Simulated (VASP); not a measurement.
# W (Im-3m) in VASP: single point with PBE

Aim: the single point of W with PBE.

All numbers are computed with VASP 6.6.1; they aren't measurements. Logs are shortened: lines on timing, memory, paths and dates and some standing lists are left out, and cuts for length are marked.

## 1. The cell of the first run

It takes space group Im-3m (No. 229, cubic). Conventional cell: a = 3.184 Å, b = 3.184 Å, c = 3.184 Å, α = 90.00°, β = 90.00°, γ = 90.00°. Within 3.6 Å of W (site symmetry m-3m) lie 14 W at 2.76 to 3.18 Å.

## 2. Single point, PBE

INCAR

```
SYSTEM = W
ALGO = Normal
EDIFF = 1E-6
ENCUT = 500
GGA = PE
GGA_COMPAT = .FALSE.
ISIF = 2
ISMEAR = 0
LASPH = .TRUE.
LCHARG = .FALSE.
LREAL = .FALSE.
LWAVE = .FALSE.
NBANDS = 13
NELM = 120
PREC = Accurate
SIGMA = 0.1
```

KPOINTS

```
k-points
0
G
  18 18 18
  0 0 0
```

POSCAR

```
W
1.0
   -1.5918580601      1.5918580601      1.5918580601
    1.5918580601     -1.5918580601      1.5918580601
    1.5918580601      1.5918580601     -1.5918580601
W
1
Direct
    0.0000000000      0.0000000000      0.0000000000
```

Potentials or basis: VASP PAW PBE potentials, release 64 (W_sv).

On the command line:

```bash
> cat potpaw_PBE.64/W_sv/POTCAR > POTCAR
> mpirun -np 1 vasp_std > vasp.out
```

OUTCAR:

```text
SYSTEM = W
   EDIFF = 1E-6
   ENCUT = 500
   GGA = PE
   ISIF = 2
   ISMEAR = 0
   LASPH = .TRUE.
   LREAL = .FALSE.
   NELM = 120
   PREC = Accurate

 ion  position               nearest neighbor table
   1  0.000  0.000  0.000-

  LATTYP: Found a body centered cubic cell.
 ALAT       =     3.1837161202

  Lattice vectors:

 A1 = (  -1.5918580601,   1.5918580601,   1.5918580601)
 A2 = (   1.5918580601,  -1.5918580601,   1.5918580601)
 A3 = (   1.5918580601,   1.5918580601,  -1.5918580601)

Analysis of symmetry for initial positions (statically):
=====================================================================
 Subroutine PRICEL returns:
 Original cell was already a primitive cell.

 Routine SETGRP: Setting up the symmetry group for a
 body centered cubic supercell.

 Subroutine GETGRP returns: Found 48 space group operations
 (whereof 48 operations were pure point group operations)
 out of a pool of 48 trial point group operations.

The static configuration has the point symmetry O_h .

Analysis of symmetry for dynamics (positions and initial velocities):
=====================================================================
 Subroutine PRICEL returns:
 Original cell was already a primitive cell.

 Routine SETGRP: Setting up the symmetry group for a
 body centered cubic supercell.

 Subroutine GETGRP returns: Found 48 space group operations
 (whereof 48 operations were pure point group operations)
 out of a pool of 48 trial point group operations.

The dynamic configuration has the point symmetry O_h .

 Subroutine INISYM returns: Found 48 space group operations
 (whereof 48 operations are pure point group operations),
 and found     1 'primitive' translations

----------------------------------------------------------------------------------------

                                     Primitive cell

  volume of cell :      16.1352

  direct lattice vectors                    reciprocal lattice vectors
    -1.591858060  1.591858060  1.591858060     0.000000000  0.314098356  0.314098356
     1.591858060 -1.591858060  1.591858060     0.314098356  0.000000000  0.314098356
     1.591858060  1.591858060 -1.591858060     0.314098356  0.314098356  0.000000000

  length of vectors
     2.757179039  2.757179039  2.757179039     0.444202155  0.444202155  0.444202155

  position of ions in fractional coordinates (direct lattice)
     0.000000000  0.000000000  0.000000000

  ion indices of the primitive-cell ions
   primitive index   ion index
                 1           1

----------------------------------------------------------------------------------------

 KPOINTS: k-points

Automatic generation of k-mesh.
 Grid dimensions read from file:
 generate k-points for:   18   18   18

 Generating k-lattice:

  Cartesian coordinates                     Fractional coordinates (reciprocal lattice)
     0.000000000  0.017449909  0.017449909     0.055555556  0.000000000  0.000000000
     0.017449909  0.000000000  0.017449909     0.000000000  0.055555556  0.000000000
     0.017449909  0.017449909  0.000000000     0.000000000  0.000000000  0.055555556

  Length of vectors
     0.024677898  0.024677898  0.024677898

  Shift w.r.t. Gamma in fractional coordinates (k-lattice)
     0.000000000  0.000000000  0.000000000

 Subroutine IBZKPT returns following result:
 ===========================================

 Found    195 irreducible k-points:

 Following reciprocal coordinates:
            Coordinates               Weight
  0.000000  0.000000  0.000000      1.000000
  0.055556  0.000000  0.000000     12.000000
  0.111111  0.000000  0.000000     12.000000
  0.166667  0.000000  0.000000     12.000000
  0.222222  0.000000  0.000000     12.000000
  0.277778  0.000000  0.000000     12.000000
[... 16 lines left out ...]
  0.333333  0.111111  0.000000     48.000000
  0.388889  0.111111  0.000000     48.000000
 [... further k-points ...]
   k-points           NKPTS =    195   k-points in BZ     NKDIM =    195   number of bands    NBANDS=     13
   number of dos      NEDOS =    301   number of ions     NIONS =      1
   total plane-waves  NPLWV =   8000
   dimension x,y,z NGX =    20 NGY =   20 NGZ =   20
   dimension x,y,z NGXF=    40 NGYF=   40 NGZF=   40
   ions per type =               1
   NGX,Y,Z   is equivalent  to a cutoff of  12.06, 12.06, 12.06 a.u.
   NGXF,Y,Z  is equivalent  to a cutoff of  24.12, 24.12, 24.12 a.u.
 SYSTEM =  W
   PREC   = accura    normal or accurate (medium, high low for compatibility)
   ISTART =      0    job   : 0-new  1-cont  2-samecut
   ICHARG =      2    charge: 1-file 2-atom 10-const
   ISPIN  =      1    spin polarized calculation?
   LNONCOLLINEAR =      F non collinear calculations
   LSORBIT =      F    spin-orbit coupling
   LASPH  =      T    aspherical Exc in radial PAW
   ENCUT  =  500.0 eV  36.75 Ry    6.06 a.u.   5.03  5.03  5.03*2*pi/ulx,y,z
   NELM   =    120;   NELMIN=  2; NELMDL= -5     # of ELM steps
   EDIFF  = 0.1E-05   stopping-criterion for ELM
   LREAL  =      F    real-space projection
   EDIFFG = 0.1E-04   stopping-criterion for IOM
   NSW    =      0    number of steps for IOM
   IBRION =     -1    ionic relax: 0-MD 1-quasi-New 2-CG
   NFREE  =      0    steps in history (QN), initial steepest desc. (CG)
   ISIF   =      2    stress and relaxation
   ISYM   =      2    0-nonsym 1-usesym 2-fastsym
   POTIM  = 0.5000    time-step for ionic-motion
   TEBEG  =    0.0;   TEEND  =   0.0 temperature during run
   PSTRESS=    0.0 pullay stress
   NELECT =      14.0000    total number of electrons
   NUPDOWN=      -1.0000    fix difference up-down
   EMIN   =  10.00;   EMAX   =-10.00  energy-range for DOS
   EFERMI =   0.00;   METHOD = LEGACY
   ISMEAR =     0;   SIGMA  =   0.10  broadening in eV -4-tet -1-fermi 0-gaus
   EFERMI_NEDOS =   21; number of points for ismear=-14 and -15
   IALGO  =     38    algorithm
   IMIX   =      4    mixing-type and parameters
     AMIX     =   0.40;   BMIX     =  1.00
     AMIX_MAG =   1.60;   BMIX_MAG =  1.00
  volume/ion in A,a.u.               =      16.14       108.89
  Fermi-wavevector in a.u.,A,eV,Ry     =   1.561444  2.950702 33.172479  2.438108
  Thomas-Fermi vector in A             =   2.664509
   LORBIT       =      0    0 simple, 1 ext, 2 COOP (PROOUT), +10 PAW based schemes
   GGA     = PE    functional components
   LHFCALC =     F    Hartree Fock is set to
   AEXX    =    0.0000 exact exchange contribution
   IVDW    =     0    specifies the selected vdW correction
   LEPSILON=     F    determine dielectric tensor
   LRPA    =     F    only Hartree local field effects (RPA)
 non-spin polarized calculation
 Gauss-broadening in eV      SIGMA  =   0.10
  energy-cutoff  :      500.00
  volume of cell :       16.14
 maximum number of plane-waves:       420
   NGX =  9   NGY =  9   NGZ =  9

 number of electron      14.0000000 magnetization

 Free energy of the ion-electron system (eV)
  ---------------------------------------------------
  ext. energy  EPLUGINS =         0.00000000
  ---------------------------------------------------
  free energy    TOTEN  =       -12.95107999 eV

  energy without entropy =      -12.94750700  energy(sigma->0) =      -12.94929350

 E-fermi :  11.1874     XC(G=0): -13.5400

 val. band max:       11.1832962179   @ k =  -0.2778   0.3333   0.2222
 cond. band min:      11.1995624365   @ k =   0.5000   0.5000   0.2222
 fundamental gap:      0.0162662186
 Fermi energy:        11.1874328700

 k-point     1 :       0.0000    0.0000    0.0000
  band No.  band energies     occupation
      1     -63.0132      2.00000
      2     -26.6011      2.00000
      3     -26.6011      2.00000
      4     -26.6011      2.00000
      5       1.6497      2.00000
      6       9.9916      2.00000
      7       9.9916      2.00000
      8       9.9916      2.00000
      9      13.4104      0.00000
     10      13.4104      0.00000
     11      25.6647      0.00000
     12      25.6647      0.00000
     13      25.6647      0.00000

 k-point     2 :       0.0556    0.0000    0.0000
  band No.  band energies     occupation
      1     -63.0096      2.00000
      2     -26.6407      2.00000
      3     -26.6135      2.00000
      4     -26.6013      2.00000
      5       1.7964      2.00000
      6       9.9023      2.00000
      7       9.9718      2.00000
      8      10.1325      2.00000
      9      13.2668      0.00000
     10      13.4113      0.00000
     11      25.7901      0.00000
     12      25.9146      0.00000
     13      26.0227      0.00000

 k-point     3 :       0.1111    0.0000    0.0000
  band No.  band energies     occupation
      1     -62.9989      2.00000
      2     -26.7534      2.00000
      3     -26.6490      2.00000
      4     -26.6018      2.00000
      5       2.2207      2.00000
      6       9.6556      2.00000
      7       9.8859      2.00000
      8      10.5511      2.00000
      9      12.9584      0.00000
     10      13.4209      0.00000
     11      26.1032      0.00000
     12      26.6414      0.00000
     13      26.9346      0.00000
[... 305 lines left out ...]
 k-point    23 :       0.3333    0.1111    0.0000
  band No.  band energies     occupation
      1     -62.8995      2.00000
      2     -27.6572      2.00000
      3     -26.9885      2.00000
      4     -26.6597      2.00000
      5       5.4474      2.00000
      6       7.9935      2.00000
      7       9.8630      2.00000
      8      13.0950      0.00000
      9      14.2491      0.00000
     10      16.4439      0.00000
     11      22.9930      0.00000
     12      24.4132      0.00000
     13      28.7473      0.00000

 k-point    24 :       0.3889    0.1111    0.0000
  band No.  band energies     occupation
      1     -62.8892      2.00000
      2     -27.7406      2.00000
      3     -27.0299      2.00000
      4     -26.6610      2.00000
      5       5.4550      2.00000
      6       7.8546      2.00000
      7      10.5750      2.00000
      8      13.1764      0.00000
      9      14.4706      0.00000
     10      17.4635      0.00000
     11      21.8627      0.00000
     12      23.6646      0.00000
     13      27.7455      0.00000

 [... further k-points ...]

------------------------ aborting loop because EDIFF is reached ----------------------------------------

  FORCE on cell =-STRESS in cart. coord.  units (eV):
  Direction    XX          YY          ZZ          XY          YZ          ZX
  --------------------------------------------------------------------------------------
  -------------------------------------------------------------------------------------
  Total        0.0433484      0.0433484      0.0433484      0.0000000     -0.0000000      0.0000000
  in kB        4.3043851      4.3043851      4.3043851      0.0000000     -0.0000000      0.0000000
  external PRESSURE =       4.3043851 kB  Pullay stress =       0.0000000 kB

 VOLUME and BASIS-vectors are now :
 -----------------------------------------------------------------------------
  energy-cutoff  :      500.00
  volume of cell :       16.14
      direct lattice vectors                 reciprocal lattice vectors
    -1.591858060  1.591858060  1.591858060     0.000000000  0.314098356  0.314098356
     1.591858060 -1.591858060  1.591858060     0.314098356  0.000000000  0.314098356
     1.591858060  1.591858060 -1.591858060     0.314098356  0.314098356  0.000000000

 POSITION                                       TOTAL-FORCE (eV/Angst)
 -----------------------------------------------------------------------------------
      0.00000      0.00000      0.00000        -0.000000     -0.000000     -0.000000
 -----------------------------------------------------------------------------------
    total drift:                                0.000000     -0.000000      0.000000

  FREE ENERGIE OF THE ION-ELECTRON SYSTEM (eV)
  ---------------------------------------------------
  free  energy   TOTEN  =       -12.9510799909 eV

  energy  without entropy=      -12.9475070013  energy(sigma->0) =      -12.94929350
```

Wall time 22 s (1 thread of Intel Xeon (Emerald Rapids), shared host); peak memory 0.15 GiB.

What came out:

```yaml
Free_energy: -12.9511 eV
Pressure: 0.4 GPa
Band_gap_on_the_k_mesh: zero (bands 7 and 8 overlap by 6.24 eV)
```

Caveat: spin-orbit coupling is left out, which moves the levels of the heavy elements.
